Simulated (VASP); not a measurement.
Write the native input for VASP 6.6.1 that does the following.

```
Task                   : relaxation of cell and atoms
Functional             : PBEsol
Dispersion             : D3(BJ)
Potentials or basis    : VASP PAW PBE potentials, release 64 (B, N)
Cutoff                 : 600 eV
k mesh                 : 12 × 12 × 4
Occupations            : gaussian, width 0.01 eV
Spin                   : no spin polarisation
Target pressure        : 6 GPa
Dipole correction      : no
Further INCAR settings : ALGO = Normal; EDIFF = 1e-07; IBRION = 2; EDIFFG = -0.002; NSW = 80; ISIF = 3
```

The structure of BN lies in POSCAR:

```
BN
1.0
    2.4928764231      0.0000000000      0.0000000000
   -1.2464382115      2.1588943109      0.0000000000
    0.0000000000      0.0000000000      5.9278223188
B N
2 2
Direct
    0.3333333333      0.6666666667      0.0000000000
    0.6666666667      0.3333333333      0.5000000000
    0.6666666667      0.3333333333      0.0000000000
    0.3333333333      0.6666666667      0.5000000000
```

These files were run (other wordings do the same):

INCAR

```
SYSTEM = BN
  PREC = Accurate
  ENCUT = 600
  EDIFF = 1E-7
  ISMEAR = 0
  SIGMA = 0.01
  LREAL = .False.
  LASPH = .True.
  NELM = 120
  ALGO = Normal
  ISIF = 3
  LWAVE = .False.
  LCHARG = .False.
  GGA = PS
  IVDW = 12
  IBRION = 2
  NSW = 80
  EDIFFG = -0.002
  PSTRESS = 60.0
  GGA_COMPAT = .False.
  NELMIN = 4
```

KPOINTS

```
regular mesh
0
Gamma
  12 12 4
  0 0 0
```

Potentials or basis: VASP PAW PBE potentials, release 64 (B, N).

The run is started by

```bash
$ cat potpaw_PBE.64/B/POTCAR potpaw_PBE.64/N/POTCAR > POTCAR
$ mpirun -np 1 vasp_std > vasp.out
```

Results of the run:

```json
{
 "Relaxed volume": "7.73 Å³/atom",
 "Relaxed cell": "a = 2.490 Å, b = 2.490 Å, c = 5.759 Å, α = 90.00°, β = 90.00°, γ = 120.00°",
 "Space group after relaxing (to 0.1 Å)": "P6_3/mmc (No. 194)",
 "Energy change on relaxing (the run minimises the enthalpy)": "+7.3 meV/atom",
 "Ionic steps": "9",
 "Pressure after relaxing": "6.0 GPa",
 "Band gap on the k mesh": "3.99 eV (least direct gap 4.23 eV)",
 "Dispersion energy per atom": "-0.117 eV"
}
```

Caveat: the cell is relaxed towards a set pressure, so the run minimises the enthalpy, not the energy; the PAW data sets were made with another functional, which shifts forces and pressure a little.

Wall time 110 s on 1 thread of Intel Xeon 8481C, on a shared host, peak memory 0.17 GiB.
